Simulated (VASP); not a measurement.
# GaH3C3O6 (R3m) in VASP: single point with r2SCAN

Aim: the single point of GaH3C3O6 with r2SCAN.

All numbers are computed with VASP 6.6.1; they aren't measurements. Logs are shortened: lines on timing, memory, paths and dates and some standing lists are left out, and cuts for length are marked.

## 1. The cell of the first run

It takes space group R3m (No. 160, trigonal). Conventional cell: a = 10.194 Å, b = 10.194 Å, c = 3.923 Å, α = 90.00°, β = 90.00°, γ = 120.00°. Ga (site symmetry 3m) has 12 O at 2.39 to 3.71 Å and 9 H at 3.14 to 3.63 Å and 9 C at 3.25 to 3.43 Å and 2 Ga at 3.92 Å within 4.0 Å. Within 1.6 Å of O (site symmetry m) lie 1 C at 1.22 Å. O (site symmetry m) has 1 C at 1.18 Å within 1.6 Å. Within 1.3 Å of C (site symmetry m) lie 1 H at 0.95 Å and 2 O at 1.18 to 1.22 Å. Within 1.3 Å of H (site symmetry m) lie 1 C at 0.95 Å.

## 2. Single point, r2SCAN

The input, POSCAR:

```
GaH3C3O6
1.0
    5.0968290000      2.9426590000      1.3077700000
   -5.0968290000      2.9426590000      1.3077700000
    0.0000000000     -5.8853090000      1.3077700000
Ga O C H
1 6 3 3
Direct
    0.1538000000      0.1538000000      0.1538000000
    0.7415000000      0.4871000000      0.7415000000
    0.7415000000      0.7415000000      0.4871000000
    0.4871000000      0.7415000000      0.7415000000
    0.0354000000      0.4407000000      0.0354000000
    0.0354000000      0.0354000000      0.4407000000
    0.4407000000      0.0354000000      0.0354000000
    0.7688000000      0.3094000000      0.7688000000
    0.7688000000      0.7688000000      0.3094000000
    0.3094000000      0.7688000000      0.7688000000
    0.5560000000      0.0450000000      0.5560000000
    0.5560000000      0.5560000000      0.0450000000
    0.0450000000      0.5560000000      0.5560000000
```

The input, INCAR.step1:

```
SYSTEM = GaH3C3O6
PREC = Accurate ; ENCUT = 660
ISMEAR = -1 ; SIGMA = 0.1
LREAL = .False. ; LASPH = .True.
NELM = 120 ; NBANDS = 44
GGA = PE ; ALGO = Normal
EDIFF = 1E-5 ; LWAVE = .True.
LCHARG = .False. ; GGA_COMPAT = .False.
```

The input, INCAR.step2:

```
SYSTEM = GaH3C3O6
PREC = Accurate ; ENCUT = 660
EDIFF = 1E-6 ; ISMEAR = -1
SIGMA = 0.1 ; LREAL = .False.
LASPH = .True. ; NELM = 120
ALGO = Normal ; ISIF = 2
LWAVE = .False. ; LCHARG = .False.
METAGGA = R2SCAN ; LMIXTAU = .True.
NBANDS = 44 ; ISTART = 1
GGA_COMPAT = .False.
```

The input, KPOINTS:

```
Automatic mesh
0
Gamma
  7 7 7
  0 0 0
```

Potentials or basis: VASP PAW PBE potentials, release 64 (Ga_d, O, C, H).

Run with:

```bash
$ cat potpaw_PBE.64/Ga_d/POTCAR potpaw_PBE.64/O/POTCAR potpaw_PBE.64/C/POTCAR potpaw_PBE.64/H/POTCAR > POTCAR
$ cp INCAR.step1 INCAR
$ mpirun -np 1 vasp_std > vasp.out
$ cp INCAR.step2 INCAR
$ mpirun -np 1 vasp_std > vasp.out
```

OUTCAR:

```text
SYSTEM = GaH3C3O6
   PREC = Accurate
   ENCUT = 660
   EDIFF = 1E-6
   ISMEAR = -1
   LREAL = .False.
   LASPH = .True.
   NELM = 120
   ISIF = 2
   METAGGA = R2SCAN
   ISTART = 1

 ion  position               nearest neighbor table
   1  0.154  0.154  0.154-   5 2.39   7 2.39   6 2.39
   2  0.742  0.487  0.742-   8 1.22
   3  0.742  0.742  0.487-   9 1.22
   4  0.487  0.742  0.742-  10 1.22
   5  0.035  0.441  0.035-   8 1.18   1 2.39
   6  0.035  0.035  0.441-   9 1.18   1 2.39
   7  0.441  0.035  0.035-  10 1.18   1 2.39
   8  0.769  0.309  0.769-  11 0.95   5 1.18   2 1.22
   9  0.769  0.769  0.309-  12 0.95   6 1.18   3 1.22
  10  0.309  0.769  0.769-  13 0.95   7 1.18   4 1.22
  11  0.556  0.045  0.556-   8 0.95
  12  0.556  0.556  0.045-   9 0.95
  13  0.045  0.556  0.556-  10 0.95

  LATTYP: Found a trigonal (rhomboedric) cell.
 ALAT       =     6.0288614363
 COS(alpha) =    -0.4294188901

  Lattice vectors:

 A1 = (   5.0968290000,   2.9426590000,   1.3077700000)
 A2 = (  -5.0968290000,   2.9426590000,   1.3077700000)
 A3 = (   0.0000000000,  -5.8853090000,   1.3077700000)

Analysis of symmetry for initial positions (statically):
=====================================================================
 Subroutine PRICEL returns:
 Original cell was already a primitive cell.

 Routine SETGRP: Setting up the symmetry group for a
 trigonal (rhombohedral) supercell.

 Subroutine GETGRP returns: Found  6 space group operations
 (whereof  6 operations were pure point group operations)
 out of a pool of 12 trial point group operations.

The static configuration has the point symmetry C_3v.

Analysis of symmetry for dynamics (positions and initial velocities):
=====================================================================
 Subroutine PRICEL returns:
 Original cell was already a primitive cell.

 Routine SETGRP: Setting up the symmetry group for a
 trigonal (rhombohedral) supercell.

 Subroutine GETGRP returns: Found  6 space group operations
 (whereof  6 operations were pure point group operations)
 out of a pool of 12 trial point group operations.

The dynamic configuration has the point symmetry C_3v.

 Subroutine INISYM returns: Found  6 space group operations
 (whereof  6 operations are pure point group operations),
 and found     1 'primitive' translations

----------------------------------------------------------------------------------------

                                     Primitive cell

  volume of cell :     117.6853

  direct lattice vectors                    reciprocal lattice vectors
     5.096829000  2.942659000  1.307770000     0.098100211  0.056638175  0.254886688
    -5.096829000  2.942659000  1.307770000    -0.098100211  0.056638175  0.254886688
     0.000000000 -5.885309000  1.307770000     0.000000000 -0.113276351  0.254887077

  length of vectors
     6.028861436  6.028861436  6.028857636     0.278924287  0.278924287  0.278924638

  position of ions in fractional coordinates (direct lattice)
     0.153800000  0.153800000  0.153800000
     0.741500000  0.487100000  0.741500000
     0.741500000  0.741500000  0.487100000
     0.487100000  0.741500000  0.741500000
     0.035400000  0.440700000  0.035400000
     0.035400000  0.035400000  0.440700000
     0.440700000  0.035400000  0.035400000
     0.768800000  0.309400000  0.768800000
     0.768800000  0.768800000  0.309400000
     0.309400000  0.768800000  0.768800000
     0.556000000  0.045000000  0.556000000
     0.556000000  0.556000000  0.045000000
     0.045000000  0.556000000  0.556000000

  ion indices of the primitive-cell ions
   primitive index   ion index
                 1           1
                 2           2
                 3           3
                 4           4
                 5           5
                 6           6
                 7           7
                 8           8
                 9           9
                10          10
                11          11
                12          12
                13          13

----------------------------------------------------------------------------------------

 KPOINTS: Automatic mesh

Automatic generation of k-mesh.
 Grid dimensions read from file:
 generate k-points for:    7    7    7

 Generating k-lattice:

  Cartesian coordinates                     Fractional coordinates (reciprocal lattice)
     0.014014316  0.008091168  0.036412384     0.142857143 -0.000000000 -0.000000000
    -0.014014316  0.008091168  0.036412384    -0.000000000  0.142857143 -0.000000000
     0.000000000 -0.016182336  0.036412440     0.000000000  0.000000000  0.142857143

  Length of vectors
     0.039846327  0.039846327  0.039846377

  Shift w.r.t. Gamma in fractional coordinates (k-lattice)
     0.000000000  0.000000000  0.000000000

 Subroutine IBZKPT returns following result:
 ===========================================

 Found     44 irreducible k-points:

 Following reciprocal coordinates:
            Coordinates               Weight
  0.000000  0.000000  0.000000      1.000000
  0.142857  0.000000 -0.000000      6.000000
  0.285714  0.000000 -0.000000      6.000000
  0.428571 -0.000000 -0.000000      6.000000
  0.142857  0.142857 -0.000000      6.000000
  0.285714  0.142857 -0.000000     12.000000
[... 16 lines left out ...]
  0.285714  0.285714  0.142857      6.000000
  0.428571  0.285714  0.142857     12.000000
 [... further k-points ...]
   k-points           NKPTS =     44   k-points in BZ     NKDIM =     44   number of bands    NBANDS=     44
   number of dos      NEDOS =    301   number of ions     NIONS =     13
   total plane-waves  NPLWV = 157464
   dimension x,y,z NGX =    54 NGY =   54 NGZ =   54
   dimension x,y,z NGXF=   108 NGYF=  108 NGZF=  108
   ions per type =               1   6   3   3
   NGX,Y,Z   is equivalent  to a cutoff of  14.89, 14.89, 14.89 a.u.
   NGXF,Y,Z  is equivalent  to a cutoff of  29.78, 29.78, 29.78 a.u.
 SYSTEM =  GaH3C3O6
   PREC   = accura    normal or accurate (medium, high low for compatibility)
   ISTART =      1    job   : 0-new  1-cont  2-samecut
   ICHARG =      0    charge: 1-file 2-atom 10-const
   ISPIN  =      1    spin polarized calculation?
   LNONCOLLINEAR =      F non collinear calculations
   LSORBIT =      F    spin-orbit coupling
   LASPH  =      T    aspherical Exc in radial PAW
   ENCUT  =  660.0 eV  48.51 Ry    6.96 a.u.  12.63 12.63 12.63*2*pi/ulx,y,z
   NELM   =    120;   NELMIN=  2; NELMDL=  0     # of ELM steps
   EDIFF  = 0.1E-05   stopping-criterion for ELM
   LREAL  =      F    real-space projection
[... 7 lines left out ...]
   TEBEG  =    0.0;   TEEND  =   0.0 temperature during run
   PSTRESS=    0.0 pullay stress
   NELECT =      64.0000    total number of electrons
   NUPDOWN=      -1.0000    fix difference up-down
   EMIN   =  10.00;   EMAX   =-10.00  energy-range for DOS
   EFERMI =   0.00;   METHOD = LEGACY
   ISMEAR =    -1;   SIGMA  =   0.10  broadening in eV -4-tet -1-fermi 0-gaus
   EFERMI_NEDOS =   21; number of points for ismear=-14 and -15
   IALGO  =     38    algorithm
   IMIX   =      4    mixing-type and parameters
     AMIX     =   0.40;   BMIX     =  1.00
     AMIX_MAG =   1.60;   BMIX_MAG =  1.00
  volume/ion in A,a.u.               =       9.05        61.09
  Fermi-wavevector in a.u.,A,eV,Ry     =   1.336270  2.525183 24.294787  1.785617
  Thomas-Fermi vector in A             =   2.464909
   LORBIT       =      0    0 simple, 1 ext, 2 COOP (PROOUT), +10 PAW based schemes
   METAGGA = R2SCAN    functional components
   LHFCALC =     F    Hartree Fock is set to
   AEXX    =    0.0000 exact exchange contribution
   IVDW    =     0    specifies the selected vdW correction
   LEPSILON=     F    determine dielectric tensor
   LRPA    =     F    only Hartree local field effects (RPA)
 non-spin polarized calculation
  energy-cutoff  :      660.00
  volume of cell :      117.69
 maximum number of plane-waves:      4560
 NGX is ok and might be reduce to    54

 number of electron      63.9999998 magnetization

 Free energy of the ion-electron system (eV)
  ---------------------------------------------------
  ext. energy  EPLUGINS =         0.00000000
  ---------------------------------------------------
  free energy    TOTEN  =       -95.76461887 eV

  energy without entropy =      -95.76255664  energy(sigma->0) =      -95.76358776

 E-fermi :   1.1295     XC(G=0): -10.5116

 val. band max:        0.5430761649   @ k =  -0.4286   0.4286   0.4286
 cond. band min:       1.2782812018   @ k =   0.0000   0.0000   0.0000
 fundamental gap:      0.7352050369
 Fermi energy:         1.1295351230

 k-point     1 :       0.0000    0.0000    0.0000
  band No.  band energies     occupation
      1     -22.8903      2.00000
      2     -22.4638      2.00000
      3     -22.4638      2.00000
      4     -19.9502      2.00000
      5     -19.9502      2.00000
      6     -19.7650      2.00000
[... 36 lines left out ...]
     43      14.1570      0.00000
     44      14.3997      0.00000

 k-point     2 :       0.1429    0.0000   -0.0000
  band No.  band energies     occupation
      1     -22.8543      2.00000
      2     -22.4696      2.00000
      3     -22.4686      2.00000
      4     -19.9549      2.00000
      5     -19.9296      2.00000
      6     -19.7810      2.00000
[... 1026 lines left out ...]
 k-point    24 :       0.4286    0.2857    0.1429
  band No.  band energies     occupation
      1     -22.6908      2.00000
      2     -22.5938      2.00000
      3     -22.5179      2.00000
      4     -20.0934      2.00000
      5     -19.8221      2.00000
      6     -19.7500      2.00000
[... 36 lines left out ...]
     43      13.9323      0.00000
     44      14.2405      0.00000

 [... further k-points ...]

------------------------ aborting loop because EDIFF is reached ----------------------------------------

  FORCE on cell =-STRESS in cart. coord.  units (eV):
  Direction    XX          YY          ZZ          XY          YZ          ZX
  --------------------------------------------------------------------------------------
  -------------------------------------------------------------------------------------
  Total        9.5274748      9.5274774     26.6808224     -0.0000000      0.0000612      0.0000000
  in kB      129.7078351    129.7078708    363.2349374     -0.0000000      0.0008333      0.0000000
  external PRESSURE =     207.5502144 kB  Pullay stress =       0.0000000 kB

 VOLUME and BASIS-vectors are now :
 -----------------------------------------------------------------------------
  energy-cutoff  :      660.00
  volume of cell :      117.69
      direct lattice vectors                 reciprocal lattice vectors
     5.096829000  2.942659000  1.307770000     0.098100211  0.056638175  0.254886688
    -5.096829000  2.942659000  1.307770000    -0.098100211  0.056638175  0.254886688
     0.000000000 -5.885309000  1.307770000     0.000000000 -0.113276351  0.254887077

 POSITION                                       TOTAL-FORCE (eV/Angst)
 -----------------------------------------------------------------------------------
      0.00000      0.00000      0.60341         0.000000     -0.000000     -0.013094
      1.29663     -0.74861      2.57644        -4.720126      2.725167      0.495940
      0.00000      1.49723      2.57644         0.000000     -5.450331      0.495940
     -1.29663     -0.74861      2.57644         4.720126      2.725167      0.495940
     -2.06574      1.19266      0.66892         4.777014     -2.757997      5.763789
      0.00000     -2.38532      0.66892         0.000000      5.516034      5.763789
      2.06574      1.19266      0.66892        -4.777014     -2.757997      5.763789
      2.34148     -1.35185      2.41545        -1.709648      0.987068      0.734298
      0.00000      2.70372      2.41545         0.000000     -1.974130      0.734298
     -2.34148     -1.35185      2.41545         1.709648      0.987068      0.734298
      2.60448     -1.50369      1.51309         1.952097     -1.127060     -6.989663
      0.00000      3.00740      1.51309         0.000000      2.254072     -6.989663
     -2.60448     -1.50369      1.51309        -1.952097     -1.127060     -6.989663
 -----------------------------------------------------------------------------------
    total drift:                                0.000000     -0.000192     -0.008097

  FREE ENERGIE OF THE ION-ELECTRON SYSTEM (eV)
  ---------------------------------------------------
  free  energy   TOTEN  =       -95.7646188735 eV

  energy  without entropy=      -95.7625566376  energy(sigma->0) =      -95.76358776
```

Wall time 41 min (1 thread of Intel Xeon Platinum 8259CL at 2.50GHz (Skylake/Cascade Lake), shared host); peak memory 0.62 GiB.

Results:

```
Free energy            : -95.7646 eV
Pressure               : 20.8 GPa
Largest force          : 7.978 eV/Å
Band gap on the k mesh : 0.74 eV (least direct gap 1.42 eV)
```

Forces in eV/Å, atoms in the order of the input:
```
Ga   0.000  0.000 -0.013
O   -4.720  2.725  0.496
O    0.000 -5.450  0.496
O    4.720  2.725  0.496
O    4.777 -2.758  5.764
O    0.000  5.516  5.764
O   -4.777 -2.758  5.764
C   -1.710  0.987  0.734
C    0.000 -1.974  0.734
C    1.710  0.987  0.734
H    1.952 -1.127 -6.990
H    0.000  2.254 -6.990
H   -1.952 -1.127 -6.990
```

Levels at points of the mesh, in eV from the valence-band top:
```csv
k point,band 29,band 30,band 31,band 32,band 33,band 34,band 35,band 36
"(0.00, 0.00, 0.00)",-1.38,-0.86,-0.86,-0.69,0.74,6.32,6.32,6.80
```

Caveat: the stress differs along the axes, from 13 to 36 GPa; semilocal functionals underestimate gaps, and a narrow one can read as zero; the PAW data sets were made with another functional, which shifts forces and pressure a little.
